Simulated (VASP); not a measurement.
Crystal: MgSc.

```
Mg Sc
1.0
     3.60000    0.00000    0.00000
     0.00000    3.60000    0.00000
     0.00000    0.00000    3.60000
Mg Sc
1 1
Direct
  0.00000 0.00000 0.00000
  0.50000 0.50000 0.50000
```

| Quantity | Value |
| --- | --- |
| Program | VASP 6.6.1 |
| Task | relaxation of cell and atoms |
| Functional | LDA |
| Potentials or basis | VASP PAW LDA potentials, release 64 (Mg, Sc_sv) |
| Cutoff | 600 eV |
| k mesh | 7 × 7 × 7 |
| Occupations | gaussian, width 0.05 eV |
| Spin | no spin polarisation |

At the start: pressure -3.9 GPa; volume 23.33 Å³/atom.

Where does the relaxation end?

Over 3 steps the energy falls by 22.5 meV/atom and the volume is 21.57 Å³/atom (-7.5 %); space group Pm-3m (No. 221, to 0.1 Å) before and after.

Step by step:
```
step  energy change (eV)  largest force (eV/Å)  pressure (GPa)  volume (Å³)
   1              0.0000                0.0000           -3.86        46.66
   2             -0.0449                0.0000            0.24        42.96
   3             -0.0451                0.0000            0.00        43.14
```

Final structure:
```
Mg Sc
1.0
     3.50717    0.00000    0.00000
     0.00000    3.50717    0.00000
     0.00000    0.00000    3.50717
Mg Sc
1 1
Direct
  0.00000 0.00000 0.00000
  0.50000 0.50000 0.50000
```

Timing: the LDA cell relaxation behind this (2 atoms in its input) needed 49 s of wall time on one MPI rank of Intel Xeon (Emerald Rapids). The command was `mpirun -np 1 vasp_std > vasp.out`. The host was shared with other jobs.
